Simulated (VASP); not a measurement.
# Si62B (a cell with a defect) in VASP: notebook, part 2 of 2

VASP 6.6.1.

### Step 3. Single point, LDA, collinear spin, zero start

The input, INCAR:

```
SYSTEM = Si62B
ALGO = Normal
EDIFF = 1E-6
ENCUT = 520
GGA = CA
ISIF = 2
ISMEAR = -1
ISPIN = 2
LASPH = .True.
LCHARG = .True.
LELF = .True.
LORBIT = 11
LREAL = Auto
LVHAR = .True.
LWAVE = .False.
MAGMOM = 0 0 0 0 0 0 0 0 0 0 0 0 0 0 0 0 0 0 0 0 0 0 0 0 0 0 0 0 0 0 0 0 0 0 0 0 0 0 0 0 0 0 0 0 0 0 0 0 0 0 0 0 0 0 0 0 0 0 0 0 0 0 0
NBANDS = 166
NELECT = 253.0
NELM = 150
PREC = Accurate
SIGMA = 0.05
```

The input, KPOINTS:

```
k-points
0
Gamma
  1 1 1
  0 0 0
```

The input, POSCAR:

```
Si62B
1.0
   10.8600000000      0.0000000000      0.0000000000
    0.0000000000     10.8600000000      0.0000000000
    0.0000000000      0.0000000000     10.8600000000
Si B
62 1
Direct
    0.5019773481      0.0055704420      0.0077122468
    0.6320356354      0.1290440147      0.1350282689
    0.7509065378      0.2504244936      0.0002660221
    0.8760101289      0.3712011971      0.1290860958
    0.7602291897      0.0248227440      0.2795221915
   -0.0004531308      0.0000632597      0.0024207182
    0.1245102210      0.1268879374      0.1246538674
    0.2505394107      0.2527508287     -0.0056637201
    0.3753257827      0.3765847145      0.1218337017
    0.5020855433      0.4984447514     -0.0050200737
    0.6262234807      0.6246246777      0.1206687845
    0.7513924494      0.7556850829      0.0027847145
    0.8712745856      0.8871462247      0.1360968692
    0.2474751381      0.0029380295      0.2519849908
    0.3761383057      0.1254776243      0.3767314917
    0.4994409761      0.2538657459      0.2516597606
    0.6163944751      0.3892180479      0.3718980663
    0.7508288214      0.5019874770      0.2482300184
    0.8748491713      0.6253034070      0.3754575506
    0.5011761510     -0.0017481584      0.4994697974
    0.6435987109      0.1199987109      0.6114687845
    0.8627365562      0.3513862799      0.6043731123
    0.7509788214     -0.0042559853      0.7527274401
    0.8749955801      0.1237684162      0.8760389503
   -0.0018047882      0.5013748619      0.0024352670
    0.1236742173      0.6289143646      0.1261569061
    0.2510720994      0.7508527624      0.0006509208
    0.3740294659      0.8770548803      0.1272358195
   -0.0142360037      0.2368392265      0.2646776243
    0.1227818600      0.3706591160      0.3705853591
    0.2493659300      0.5014151934      0.2480881215
    0.3699556169      0.6329224678      0.3726080110
    0.5033665746      0.7516646409      0.2474000921
    0.6289661142      0.8781046961      0.3751176796
   -0.0215003683      0.0185317680      0.5059015654
    0.1251541436      0.1248406998      0.6268857274
    0.2494093923      0.2495852670      0.4993326888
    0.3780307551      0.3723927256      0.6223933702
    0.4937698895      0.5080454880      0.4997407919
    0.6263239411      0.6236618785      0.6253407919
    0.7502186924      0.7495410681      0.5009859116
    0.8754116943      0.8713837937      0.6289587477
    0.2523105893     -0.0001470534      0.7515347145
    0.3824029466      0.1269643646      0.8713199816
    0.5122880295      0.2448479742      0.7364100368
    0.6279384899      0.3723473297      0.8686639963
    0.7544981584      0.4908325967      0.7386338858
    0.8733946593      0.6228883057      0.8731406998
   -0.0021024862      0.7559451197      0.2525127993
    0.1115695212      0.8901796501      0.3796360958
   -0.0058660221      0.4909843462      0.4952559853
    0.1237379374      0.6181495396      0.6198433702
    0.2403555249      0.7570218232      0.4972490792
    0.3733554328      0.8727099448      0.6258116943
   -0.0042272560      0.2488074586      0.7459823204
    0.1211865562      0.3783631676      0.8717694291
    0.2514419890      0.4980051565      0.7466769797
    0.3739871087      0.6239956722      0.8743463168
    0.5004738490      0.7489100368      0.7509344383
    0.6205421731      0.8767785451      0.8799093923
    0.0035126151      0.7440731123      0.7488767956
    0.1249709945      0.8737233886      0.8756474217
    0.8727654696      0.1232603131      0.3953828729
```

Potentials or basis: VASP PAW LDA potentials, release 64 (Si, B).

Command:

```bash
cat potpaw_LDA.64/Si/POTCAR potpaw_LDA.64/B/POTCAR > POTCAR
mpirun -np 1 vasp_gam > vasp.out
```

OUTCAR:

```text
SYSTEM = Si62B
   EDIFF = 1E-6
   ENCUT = 520
   GGA = CA
   ISIF = 2
   ISMEAR = -1
   ISPIN = 2
   LASPH = .True.
   LORBIT = 11
   LREAL = Auto
   NELECT = 253.0
   NELM = 150
   PREC = Accurate

 ion  position               nearest neighbor table
   1  0.502  0.006  0.008-  60 2.35  28 2.36  44 2.37   2 2.39
   2  0.632  0.129  0.135-  16 2.35   3 2.36   5 2.38   1 2.39
   3  0.751  0.250  0.000-   4 2.35  24 2.35   2 2.36  46 2.36
   4  0.876  0.371  0.129-   3 2.35  18 2.35  25 2.38  29 2.39
   5  0.760  0.025  0.280-  63 2.05  34 2.38   2 2.38  13 2.47
   6  1.000  0.000  0.002-   7 2.35  24 2.35  13 2.36  62 2.37
[... 8 lines left out ...]
  15  0.376  0.125  0.377-  37 2.34  20 2.35  14 2.36  16 2.36
  16  0.499  0.254  0.252-  17 2.34   2 2.35   9 2.36  15 2.36
[... 665 lines left out ...]
      8.25609      0.26957      3.03561        -0.051824     -0.189875     -0.184165
     10.85508      0.00069      0.02629        -0.002368     -0.001010      0.006497
[... 55 lines left out ...]
      1.35719      9.48864      9.50953         0.002681      0.018800     -0.006407
      9.47823      1.33861      4.29386         0.977975     -0.191031     -1.529426
 -----------------------------------------------------------------------------------
    total drift:                                0.007922     -0.001056      0.015453

  FREE ENERGIE OF THE ION-ELECTRON SYSTEM (eV)
  ---------------------------------------------------
  free  energy   TOTEN  =      -353.4885930615 eV

  energy  without entropy=     -353.2292300645  energy(sigma->0) =     -353.35891156

 total charge

# of ion       s       p       d       tot
------------------------------------------
    1        0.748   0.953   0.000   1.700
    2        0.749   0.952   0.000   1.702
    3        0.748   0.967   0.000   1.714
    4        0.749   0.954   0.000   1.703
    5        0.749   0.920   0.000   1.669
    6        0.748   0.963   0.000   1.711
[... 55 lines left out ...]
   62        0.751   0.955   0.000   1.707
   63        0.673   0.995   0.000   1.668
--------------------------------------------------
tot         47.383  59.720   0.000 107.103

 magnetization (x)

# of ion       s       p       d       tot
------------------------------------------
    1       -0.000  -0.000   0.000  -0.000
    2        0.000  -0.000   0.000  -0.000
    3       -0.000   0.000   0.000  -0.000
    4       -0.000  -0.000   0.000  -0.000
    5        0.000  -0.000   0.000  -0.000
    6       -0.000  -0.000   0.000  -0.000
[... 55 lines left out ...]
   62       -0.000  -0.000   0.000  -0.000
   63       -0.000  -0.000   0.000  -0.000
--------------------------------------------------
tot         -0.000  -0.000   0.000  -0.000
```

OSZICAR:

```text
N       E                     dE             d eps       ncg     rms          rms(c)
DAV:   1     0.125153955833E+04    0.12515E+04   -0.10955E+05   664   0.134E+03
DAV:   2    -0.189053112269E+03   -0.14406E+04   -0.13580E+04   852   0.216E+02
DAV:   3    -0.357540791933E+03   -0.16849E+03   -0.16192E+03   832   0.640E+01
DAV:   4    -0.363049051630E+03   -0.55083E+01   -0.54565E+01   776   0.138E+01
DAV:   5    -0.363197295291E+03   -0.14824E+00   -0.14769E+00   808   0.250E+00    0.281E+01
DAV:   6    -0.356296580154E+03    0.69007E+01   -0.11833E+01   896   0.491E+00    0.171E+01
DAV:   7    -0.353663555008E+03    0.26330E+01   -0.65227E+00   792   0.445E+00    0.475E+00
DAV:   8    -0.353508021997E+03    0.15553E+00   -0.12412E+00   736   0.206E+00    0.115E+00
DAV:   9    -0.353495227550E+03    0.12794E-01   -0.17825E-01   784   0.795E-01    0.800E-01
DAV:  10    -0.353488702748E+03    0.65248E-02   -0.33892E-02   760   0.332E-01    0.428E-01
DAV:  11    -0.353488496617E+03    0.20613E-03   -0.60837E-03   800   0.145E-01    0.229E-01
DAV:  12    -0.353488581980E+03   -0.85362E-04   -0.10960E-03   776   0.630E-02    0.968E-02
DAV:  13    -0.353488596139E+03   -0.14160E-04   -0.17379E-04   776   0.269E-02    0.468E-02
DAV:  14    -0.353488593500E+03    0.26393E-05   -0.65698E-05   752   0.172E-02    0.193E-02
DAV:  15    -0.353488594319E+03   -0.81919E-06   -0.21497E-05   768   0.824E-03    0.116E-02
DAV:  16    -0.353488593264E+03    0.10551E-05   -0.24307E-06   616   0.336E-03    0.537E-03
DAV:  17    -0.353488593062E+03    0.20266E-06   -0.15801E-06   520   0.220E-03
   1 F= -.35348859E+03 E0= -.35335891E+03  d E =-.259363E+00  mag=    -0.0001
```

Wall time 12 min (1 thread of Intel Xeon Platinum 8488C (Sapphire Rapids), shared host); peak memory 0.94 GiB.

What came out:

| Item | Value |
| --- | --- |
| Free energy | -353.4886 eV |
| Largest force | 1.825 eV/Å |
| Net moment | 0.00 μB per cell |
| Valence electrons inside the program's atomic spheres | Si 1.70, 1.71, 1.67, 1.69, 1.68, 1.72, 1.65, 1.63 (each value once); B 1.67 |

Forces in eV/Å, atoms in the order of the input:
```
Si  -0.008 -0.016 -0.012
Si  -0.023 -0.022 -0.028
Si   0.002  0.008  0.020
Si   0.001 -0.079  0.101
Si  -0.052 -0.190 -0.184
Si  -0.002 -0.001  0.006
Si  -0.141  0.003  0.162
Si  -0.108 -0.007  0.106
Si  -0.006 -0.001  0.010
Si  -0.012  0.010  0.016
Si  -0.021  0.002  0.023
Si  -0.016  0.001 -0.008
Si   0.016 -0.095 -0.078
Si   0.021 -0.001 -0.004
Si  -0.005  0.005  0.016
Si  -0.030 -0.026 -0.019
Si  -0.063  0.014 -0.064
Si   0.016  0.016  0.001
Si  -0.001  0.005  0.020
Si   0.013  0.046 -0.009
Si  -0.236  0.189  0.179
Si  -0.004  0.278  0.259
Si   0.020  0.085 -0.051
Si   0.001  0.013  0.027
Si  -0.006 -0.052  0.049
Si   0.007 -0.022  0.001
Si  -0.017  0.005 -0.001
Si  -0.001 -0.018 -0.004
Si  -0.318 -0.175  0.468
Si  -0.022  0.003  0.041
Si  -0.011 -0.019  0.014
Si   0.019 -0.050  0.027
Si  -0.031 -0.016  0.025
Si  -0.021 -0.026 -0.007
Si   0.185 -0.089 -0.160
Si  -0.005  0.013 -0.024
Si   0.002  0.022  0.008
Si  -0.026  0.008  0.028
Si   0.014 -0.018  0.042
Si   0.002  0.022  0.025
Si  -0.012  0.003 -0.002
Si  -0.012  0.049 -0.075
Si  -0.015  0.021 -0.010
Si  -0.099 -0.013  0.111
Si  -0.151  0.038  0.160
Si  -0.001  0.026  0.043
Si  -0.018  0.127  0.126
Si   0.005  0.038  0.082
Si  -0.001 -0.035 -0.011
Si   0.117 -0.113 -0.024
Si   0.027  0.065  0.024
Si   0.002  0.039  0.043
Si   0.052 -0.041  0.017
Si   0.011  0.015  0.007
Si   0.001  0.007  0.030
Si   0.015  0.001  0.011
Si   0.002  0.025  0.012
Si   0.003  0.012  0.014
Si  -0.010  0.018 -0.007
Si   0.018  0.017 -0.049
Si  -0.044  0.050  0.011
Si   0.003  0.019 -0.006
B    0.978 -0.191 -1.529
```

Caveat: the k points lie up to 0.58 Å⁻¹ apart; the cell carries a net charge on a neutralising background, which shifts energy and pressure; no moment was typed at the start, so none could form.
